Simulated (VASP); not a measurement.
# MgSe (lda): single point with LDA

MgSe (lda):

```
Mg Se
1.0
    -0.03557    2.92956    2.92956
     2.92956   -0.03557    2.92956
     2.92956    2.92956   -0.03557
Mg Se
1 1
Cartesian
  -0.0068 -0.0068 -0.0068
  1.4627 1.4627 1.4627
```

- Program: VASP 6.6.1
- Task: single point
- Functional: LDA
- Potentials or basis: VASP PAW LDA potentials, release 64 (Mg, Se)
- Cutoff: 600 eV
- k mesh: 6 × 6 × 6
- Occupations: gaussian, width 0.01 eV
- Spin: no spin polarisation

```yaml
Pressure: -0.7 GPa
Largest_force: 0.004 eV/Å
Band_gap_on_the_k_mesh: 2.44 eV, direct
```

Forces on the atoms (eV/Å):
```
Mg  -0.002 -0.002 -0.002
Se   0.002  0.002  0.002
```

Stress tensor (GPa, compression positive):
```
-0.73  0.29  0.29
 0.29 -0.73  0.29
 0.29  0.29 -0.73
```

Levels at points of the mesh, in eV from the valence-band top:
| k point | band 1 | band 2 | band 3 | band 4 | band 5 | band 6 | band 7 | band 8 |
| --- | --- | --- | --- | --- | --- | --- | --- | --- |
| (0.00, 0.00, 0.00) | -11.80 | -0.11 | -0.11 | 0.00 | 2.44 | 6.90 | 6.90 | 7.13 |
| (0.50, 0.00, 0.00) | -11.21 | -3.44 | -0.46 | -0.40 | 4.06 | 6.75 | 6.86 | 8.01 |
| (0.50, 0.50, 0.00) | -11.01 | -3.14 | -1.29 | -1.18 | 3.16 | 4.69 | 10.61 | 11.15 |
| (0.50, 0.50, 0.50) | -11.18 | -3.40 | -0.52 | -0.52 | 3.95 | 6.67 | 6.67 | 7.99 |

Run time: 19 s on 1 thread of AMD EPYC 7R13 Processor (Zen 3) (shared host), peak memory 0.15 GiB.

LDA gaps usually lie below the measured ones, often by a third to a half.
